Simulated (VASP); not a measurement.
# BaS (Pm-3m) in VASP: G0W0 quasiparticle levels with PBE

Aim: the G0W0 quasiparticle levels of BaS with PBE.

All numbers are computed with VASP 6.6.1; they aren't measurements. Logs are shortened: lines on timing, memory, paths and dates and some standing lists are left out, and cuts for length are marked.

## Step 1: The cell of the first run

Symmetry: Pm-3m, No. 221, cubic system. The conventional cell has a = 3.834 Å, b = 3.834 Å, c = 3.834 Å, α = 90.00°, β = 90.00°, γ = 90.00°. Ba (site symmetry m-3m) has 8 S at 3.32 Å and 6 Ba at 3.83 Å within 4.4 Å. Within 4.4 Å of S (site symmetry m-3m) lie 8 Ba at 3.32 Å and 6 S at 3.83 Å.

## Step 2: G0W0 quasiparticle levels, PBE

File POSCAR:

```
BaS
1.0
    3.8337582654      0.0000000000      0.0000000000
    0.0000000000      3.8337582654      0.0000000000
    0.0000000000      0.0000000000      3.8337582654
Ba S
1 1
Direct
    0.0000000000      0.0000000000      0.0000000000
    0.5000000000      0.5000000000      0.5000000000
```

File INCAR.step1:

```
ALGO = Normal
EDIFF = 1E-8
ENCUT = 500
GGA = PE
ISMEAR = 0
LASPH = True
LCHARG = False
LREAL = False
LWAVE = True
NELM = 60
PREC = Accurate
SIGMA = 0.01
```

File INCAR.step2:

```
ALGO = Exact
EDIFF = 1E-8
ENCUT = 500
GGA = PE
ISMEAR = 0
ISTART = 1
LASPH = True
LCHARG = False
LOPTICS = True
LREAL = False
LWAVE = True
NBANDS = 243
NELM = 1
PREC = Accurate
SIGMA = 0.01
```

File INCAR.step3:

```
ALGO = EVGW0
EDIFF = 1E-8
ENCUT = 500
ENCUTGW = 150.0
GGA = PE
ISMEAR = 0
ISTART = 1
LASPH = True
LCHARG = False
LREAL = False
LWAVE = False
NBANDS = 243
NBANDSGW = 16
NELMGW = 1
NOMEGA = 96
OMEGAMAX = 20
PREC = Accurate
PRECFOCK = Fast
SIGMA = 0.01
```

File KPOINTS:

```
k-points
0
Gamma
  4 4 4
```

Potentials or basis: VASP PAW PBE potentials, release 64 (Ba_sv_GW, S_GW).

Command:

```
$ cat potpaw_PBE.64/Ba_sv_GW/POTCAR potpaw_PBE.64/S_GW/POTCAR > POTCAR
$ cp INCAR.step1 INCAR
$ mpirun -np 1 vasp_std > vasp.out
$ cp INCAR.step2 INCAR
$ mpirun -np 1 vasp_std > vasp.out
$ cp INCAR.step3 INCAR
$ mpirun -np 1 vasp_std > vasp.out
```

OUTCAR:

```text
EDIFF = 1E-8
   ENCUT = 500
   ENCUTGW = 150.0
   GGA = PE
   ISMEAR = 0
   ISTART = 1
   LASPH = True
   LREAL = False
   NELMGW = 1
   PREC = Accurate
   PRECFOCK = Fast

 ion  position               nearest neighbor table
   1  0.000  0.000  0.000-
   2  0.500  0.500  0.500-

  LATTYP: Found a simple cubic cell.
 ALAT       =     3.8337582654

  Lattice vectors:

 A1 = (   3.8337582654,   0.0000000000,   0.0000000000)
 A2 = (   0.0000000000,   3.8337582654,   0.0000000000)
 A3 = (   0.0000000000,   0.0000000000,   3.8337582654)

Analysis of symmetry for initial positions (statically):
=====================================================================
 Subroutine PRICEL returns:
 Original cell was already a primitive cell.

 Routine SETGRP: Setting up the symmetry group for a
 simple cubic supercell.

 Subroutine GETGRP returns: Found 48 space group operations
 (whereof 48 operations were pure point group operations)
 out of a pool of 48 trial point group operations.

The static configuration has the point symmetry O_h .

Analysis of symmetry for dynamics (positions and initial velocities):
=====================================================================
 Subroutine PRICEL returns:
 Original cell was already a primitive cell.

 Routine SETGRP: Setting up the symmetry group for a
 simple cubic supercell.

 Subroutine GETGRP returns: Found 48 space group operations
 (whereof 48 operations were pure point group operations)
 out of a pool of 48 trial point group operations.

The dynamic configuration has the point symmetry O_h .

 Subroutine INISYM returns: Found 48 space group operations
 (whereof 48 operations are pure point group operations),
 and found     1 'primitive' translations

----------------------------------------------------------------------------------------

                                     Primitive cell

  volume of cell :      56.3474

  direct lattice vectors                    reciprocal lattice vectors
     3.833758265  0.000000000  0.000000000     0.260840651  0.000000000  0.000000000
     0.000000000  3.833758265  0.000000000     0.000000000  0.260840651  0.000000000
     0.000000000  0.000000000  3.833758265     0.000000000  0.000000000  0.260840651

  length of vectors
     3.833758265  3.833758265  3.833758265     0.260840651  0.260840651  0.260840651

  position of ions in fractional coordinates (direct lattice)
     0.000000000  0.000000000  0.000000000
     0.500000000  0.500000000  0.500000000

  ion indices of the primitive-cell ions
   primitive index   ion index
                 1           1
                 2           2

----------------------------------------------------------------------------------------

 KPOINTS: k-points

Automatic generation of k-mesh.
 Grid dimensions read from file:
 generate k-points for:    4    4    4

 Generating k-lattice:

  Cartesian coordinates                     Fractional coordinates (reciprocal lattice)
     0.065210163  0.000000000  0.000000000     0.250000000  0.000000000  0.000000000
     0.000000000  0.065210163  0.000000000     0.000000000  0.250000000  0.000000000
     0.000000000  0.000000000  0.065210163     0.000000000  0.000000000  0.250000000

  Length of vectors
     0.065210163  0.065210163  0.065210163

  Shift w.r.t. Gamma in fractional coordinates (k-lattice)
     0.000000000  0.000000000  0.000000000

 Subroutine IBZKPT returns following result:
 ===========================================

 Found     10 irreducible k-points:

 Following reciprocal coordinates:
            Coordinates               Weight
  0.000000  0.000000  0.000000      1.000000
  0.250000  0.000000  0.000000      6.000000
  0.500000  0.000000  0.000000      3.000000
  0.250000  0.250000  0.000000     12.000000
  0.500000  0.250000  0.000000     12.000000
  0.500000  0.500000  0.000000      3.000000
  0.250000  0.250000  0.250000      8.000000
  0.500000  0.250000  0.250000     12.000000
  0.500000  0.500000  0.250000      6.000000
  0.500000  0.500000  0.500000      1.000000
   k-points           NKPTS =     10   k-points in BZ     NKDIM =     64   number of bands    NBANDS=    243
   number of dos      NEDOS =    301   number of ions     NIONS =      2
   total plane-waves  NPLWV =  21952
   dimension x,y,z NGX =    28 NGY =   28 NGZ =   28
   dimension x,y,z NGXF=    56 NGYF=   56 NGZF=   56
   ions per type =               1   1
   NGX,Y,Z   is equivalent  to a cutoff of  12.14, 12.14, 12.14 a.u.
   NGXF,Y,Z  is equivalent  to a cutoff of  24.28, 24.28, 24.28 a.u.
 SYSTEM =  unknown system
   PREC   = accura    normal or accurate (medium, high low for compatibility)
   ISTART =      1    job   : 0-new  1-cont  2-samecut
   ICHARG =      0    charge: 1-file 2-atom 10-const
   ISPIN  =      1    spin polarized calculation?
   LNONCOLLINEAR =      F non collinear calculations
   LSORBIT =      F    spin-orbit coupling
   LASPH  =      T    aspherical Exc in radial PAW
   ENCUT  =  500.0 eV  36.75 Ry    6.06 a.u.   6.99  6.99  6.99*2*pi/ulx,y,z
   NELM   =     60;   NELMIN=  2; NELMDL=  0     # of ELM steps
   EDIFF  = 0.1E-07   stopping-criterion for ELM
   LREAL  =      F    real-space projection
   EDIFFG = 0.1E-06   stopping-criterion for IOM
   NSW    =      0    number of steps for IOM
   IBRION =     -1    ionic relax: 0-MD 1-quasi-New 2-CG
   NFREE  =      0    steps in history (QN), initial steepest desc. (CG)
   ISIF   =      0    stress and relaxation
   ISYM   =      3    0-nonsym 1-usesym 2-fastsym
   POTIM  = 0.5000    time-step for ionic-motion
   TEBEG  =    0.0;   TEEND  =   0.0 temperature during run
   PSTRESS=    0.0 pullay stress
   NELECT =      16.0000    total number of electrons
   NUPDOWN=      -1.0000    fix difference up-down
   EMIN   =  10.00;   EMAX   =-10.00  energy-range for DOS
   EFERMI =   0.00;   METHOD = LEGACY
   ISMEAR =     0;   SIGMA  =   0.01  broadening in eV -4-tet -1-fermi 0-gaus
   EFERMI_NEDOS =   21; number of points for ismear=-14 and -15
   IALGO  =     38    algorithm
   IMIX   =      4    mixing-type and parameters
     AMIX     =   0.40;   BMIX     =  1.00
     AMIX_MAG =   1.60;   BMIX_MAG =  1.00
  volume/ion in A,a.u.               =      28.17       190.13
  Fermi-wavevector in a.u.,A,eV,Ry     =   1.076028  2.033397 15.753309  1.157836
  Thomas-Fermi vector in A             =   2.211901
   LORBIT       =      0    0 simple, 1 ext, 2 COOP (PROOUT), +10 PAW based schemes
   GGA     = PE    functional components
   LHFCALC =     T    Hartree Fock is set to
   PRECFOCK=fast      Normal, Fast or Accurate (Low or Medium for compatibility)
   ENCUT4O =  -1.0   cutoff for four orbital integrals eV
   NKREDX  =     1    reduce k-point grid by
   NKREDY  =     1    reduce k-point grid by
   NKREDZ  =     1    reduce k-point grid by
   AEXX    =    1.0000 exact exchange contribution
   HFSCREEN=    0.0000 screening length (either q_TF or 0.3 A-1)
   HFSCREENC=   0.0000 screening length for correlation (either q_TF or 0.3 A-1)
   ENCUTFOCK=  -1.0 apply spherical cutoff to Coloumb kernel
   IVDW    =     0    specifies the selected vdW correction
   LEPSILON=     F    determine dielectric tensor
   LRPA    =     F    only Hartree local field effects (RPA)
   LRPAFORCE           =     F    calculate RPA forces
   ENCUTGW             = 150.0    cutoff for response function in eV
   ENCUTGWSOFT         = 120.0    soft cutoff for Coulomb kernel in GW response function in eV
   ENCUTLF             =  -1.0    cutoff for local field effects
   NELMGW              =     1    number of iterations in solving QP/BSE equation
   NELMHF              =     1    number of iterations in the inner HF iteration
   NKREDLFX            =     1    NKREDLFY  =   1   NKREDLFZ  =   1
 non-spin polarized calculation
 Gauss-broadening in eV      SIGMA  =   0.01
  energy-cutoff  :      500.00
  volume of cell :       56.35
 maximum number of plane-waves:      1472
 NGX is ok and might be reduce to    28
  NGX = 16; NGY = 16; NGZ = 16
   NGX = 13   NGY = 13   NGZ = 13
 maximum number of plane-waves:       251

 QP shifts <psi_nk| G(iteration)W_0 |psi_nk>: iteration 1
 for sc-GW calculations column KS-energies equals QP-energies in previous step
 and V_xc(KS)=  KS-energies - (<T + V_ion + V_H > + <T+V_H+V_ion>^1  + <V_x>^1)

 k-point   1 :       0.0000    0.0000    0.0000
  band No.  KS-energies  QP-energies   sigma(KS)   V_xc(KS)     V^pw_x(r,r')   Z            occupation Imag(sigma)

      1     -22.1602     -22.7434     -16.0762     -15.0898     -24.3553       0.5912       2.0000       1.0512
      2      -6.9638      -8.3527     -15.8575     -14.0222     -19.0549       0.7568       2.0000       0.1713
      3      -6.9638      -8.3527     -15.8575     -14.0222     -19.0549       0.7568       2.0000       0.1713
      4      -6.9638      -8.3527     -15.8575     -14.0222     -19.0549       0.7568       2.0000       0.1713
      5      -6.1477      -6.8058     -14.2384     -13.2105     -20.9534       0.6403       2.0000       0.9314
      6       4.7682       3.9503     -13.9507     -12.8519     -15.7410       0.7444       2.0000       0.0475
[... 8 lines left out ...]
     15      13.0488      16.4326      -8.8850     -13.4668      -2.3342       0.7386       0.0000      -0.1334
     16      13.0488      16.4326      -8.8850     -13.4668      -2.3342       0.7386       0.0000      -0.1334

 k-point   2 :       0.2500    0.0000    0.0000
  band No.  KS-energies  QP-energies   sigma(KS)   V_xc(KS)     V^pw_x(r,r')   Z            occupation Imag(sigma)

      1     -22.1150     -22.6973     -16.0943     -15.1264     -24.3679       0.6016       2.0000       1.0347
      2      -7.8728      -8.9810     -14.8676     -13.2395     -19.3490       0.6807       2.0000       0.3739
      3      -6.9028      -8.2916     -15.9025     -14.0765     -19.0673       0.7606       2.0000       0.1589
      4      -6.9028      -8.2916     -15.9025     -14.0765     -19.0673       0.7606       2.0000       0.1589
      5      -5.3899      -6.2127     -15.0963     -13.8942     -20.5803       0.6845       2.0000       0.7042
      6       3.1071       2.2357     -12.6222     -11.4323     -14.6653       0.7323       2.0000       0.0671
[... 8 lines left out ...]
     15      11.8032      12.5082     -10.3292     -11.2789      -5.3821       0.7422       0.0000      -0.1167
     16      13.4258      16.5058      -9.5330     -13.7405      -3.0959       0.7320       0.0000      -0.1486

 k-point   3 :       0.5000    0.0000    0.0000
  band No.  KS-energies  QP-energies   sigma(KS)   V_xc(KS)     V^pw_x(r,r')   Z            occupation Imag(sigma)

      1     -22.0689     -22.6411     -16.1144     -15.1648     -24.3812       0.6026       2.0000       1.0113
      2      -8.4314      -9.4936     -14.5103     -12.9308     -19.2855       0.6725       2.0000       0.4025
      3      -6.8400      -8.2240     -15.9484     -14.1341     -19.0790       0.7629       2.0000       0.1423
      4      -6.8400      -8.2240     -15.9484     -14.1341     -19.0790       0.7629       2.0000       0.1423
      5      -4.9227      -5.7489     -15.3949     -14.2144     -20.6501       0.7000       2.0000       0.6641
      6       2.0229       1.1091     -12.1431     -10.8634     -14.6573       0.7141       2.0000       0.1063
[... 114 lines left out ...]
      1     -21.9450     -22.5281     -16.2099     -15.2624     -24.4197       0.6154       2.0000       0.9918
      2      -7.6922      -9.1073     -15.3483     -13.4499     -18.7378       0.7454       2.0000       0.1973
      3      -7.6922      -9.1073     -15.3483     -13.4499     -18.7378       0.7454       2.0000       0.1973
      4      -7.1884      -8.5824     -15.6910     -13.8483     -18.8942       0.7565       2.0000       0.1488
      5      -5.5574      -6.2869     -14.6944     -13.6139     -21.1485       0.6752       2.0000       0.9113
      6       2.7766       1.8623     -12.7521     -11.4932     -15.0510       0.7262       2.0000       0.0757
[... 8 lines left out ...]
     15      13.6938      17.5289      -9.1764     -14.4442      -2.3820       0.7280       0.0000      -0.1383
     16      13.6938      17.5289      -9.1764     -14.4442      -2.3820       0.7280       0.0000      -0.1383

 k-point  10 :       0.5000    0.5000    0.5000
  band No.  KS-energies  QP-energies   sigma(KS)   V_xc(KS)     V^pw_x(r,r')   Z            occupation Imag(sigma)

      1     -21.9047     -22.4890     -16.2434     -15.2940     -24.4334       0.6155       2.0000       0.9782
      2      -7.5906      -8.9865     -15.4248     -13.5509     -18.7299       0.7449       2.0000       0.1533
      3      -7.5906      -8.9865     -15.4248     -13.5509     -18.7299       0.7449       2.0000       0.1533
      4      -7.5906      -8.9865     -15.4248     -13.5509     -18.7299       0.7449       2.0000       0.1533
      5      -5.3627      -6.0980     -14.8595     -13.7955     -21.2487       0.6911       2.0000       0.9047
      6       2.1508       1.2260     -12.3025     -11.0095     -14.8225       0.7152       2.0000       0.0995
[... 8 lines left out ...]
     15      13.6381      17.4928      -9.2906     -14.5829      -2.5333       0.7284       0.0000      -0.1353
     16      13.9174      18.0763      -9.1313     -14.8663      -2.1882       0.7252       0.0000      -0.1341
```

It took 5 min on 1 thread of AMD EPYC 9R45 (Zen 5), shared host; peak memory 0.73 GiB.

What came out:

- Quasiparticle gap: 2.63 eV
- Least direct quasiparticle gap: 2.72 eV
- Band gap of the starting levels on the mesh: 1.55 eV
- Least direct gap of the starting levels on the mesh: 1.63 eV

Caveat: the k points lie up to 0.41 Å⁻¹ apart; bands, screening cutoff and mesh are small and nothing is extrapolated, so the quasiparticle values aren't converged; the structure was generated, so it needn't be the stable form of BaS; spin-orbit coupling is left out, which moves the levels of the heavy elements.
